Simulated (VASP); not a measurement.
Input of a VASP 6.6.1 run:

File INCAR:

```
SYSTEM = Pt
PREC = Accurate
ENCUT = 400
EDIFF = 1E-6
ISMEAR = 1
SIGMA = 0.1
LREAL = .FALSE.
LASPH = .TRUE.
NELM = 120
ALGO = Normal
ISIF = 2
LWAVE = .FALSE.
LCHARG = .TRUE.
LDIPOL = .TRUE.
IDIPOL = 3
DIPOL = 0.5 0.5 0.324
LELF = .TRUE.
LVHAR = .TRUE.
LVACPOTAV = .TRUE.
NBANDS = 22
GGA_COMPAT = .FALSE.
NELMDL = -8
```

Contents of KPOINTS:

```
Automatic mesh
0
G
  15 15 1
  0 0 0
```

The input POSCAR:

```
Pt
1.0
    2.8738533296      0.0000000000      0.0000000000
   -1.4369266648      2.4888299901      0.0000000000
    0.0000000000      0.0000000000     28.1959037885
Pt
3
Direct
    0.0000000000      0.0000000000      0.2482630120
    0.6666666667      0.3333333333      0.3228572439
    0.3333333333      0.6666666667      0.3997821199
```

Potentials or basis: VASP PAW LDA potentials, release 64 (Pt).

Run with:

```bash
$ cat potpaw_LDA.64/Pt/POTCAR > POTCAR
$ mpirun -np 1 vasp_std > vasp.out
```

Problem. What does it give for the largest force?

Solution. 0.405 eV/Å.

Problem. Predict the band gap on the k mesh.

Solution. Zero (bands 15 and 16 overlap by 1.17 eV).

Forces in eV/Å, atoms in the order of the input:
```
Pt   0.000  0.000 -0.058
Pt   0.000  0.000  0.405
Pt   0.000  0.000 -0.347
```

Caveat: spin-orbit coupling is left out, which moves the levels of the heavy elements.

Cost: the LDA single point behind this (3 atoms in its input) needed 2.4 min of wall time on one MPI rank of Intel Xeon 8481C. The host was shared, so the time is rough.
